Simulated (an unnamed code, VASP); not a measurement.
# One calculation of CoH3, two programs

```
CELL_PARAMETERS angstrom
2.61264 0.00000 0.00000
0.00000 2.61264 0.00000
0.00000 0.00000 2.61264
ATOMIC_POSITIONS crystal
Co 0.00000 0.00000 0.00000
H 0.00000 0.50000 0.50000
H 0.50000 0.00000 0.50000
H 0.50000 0.50000 0.00000
```

Alike in both runs: functional PBE; k mesh 18 × 18 × 18; occupations gaussian, width 0.1 eV; no spin polarisation.

The unnamed code relaxed the structure, and its values are those at the end. VASP's run is a single point on that final structure, the one shown.

```csv
,VASP,unnamed code
version,VASP 6.6.1,unnamed code
potentials or method,"VASP PAW PBE potentials, release 64 (Co, H)","scalar-relativistic, plane waves, PAW"
plane-wave cutoff (eV),520,420
valence electrons in the cell,12,20
```

|  | VASP | unnamed code | unnamed code less VASP |
| --- | --- | --- | --- |
| gap on the k mesh at the Fermi level (eV) | none | none | - |
| pressure (GPa) | -0.5 | 0.0 | +0.54 |

A gap of «none» marks a metal or a gap that the smearing closes. VASP's potentials hold 12 valence electrons a cell and the unnamed code's 20, so a difference there can come from the potentials and not from the codes.

Run times:

- unnamed code: 17 s of wall time on 1 thread of an Arm Neoverse V1, started by `dft run input.yaml --threads 1 --pin off --max-ram 2560MiB --backend cpu --events-out ev --progress --plain --runs-dir out`.

Each run was timed once on a host shared with other jobs, which can slow it. The unnamed code's time covers its whole relaxation, of 4 steps. The unnamed code was a development build. These times show the scale of the cost.
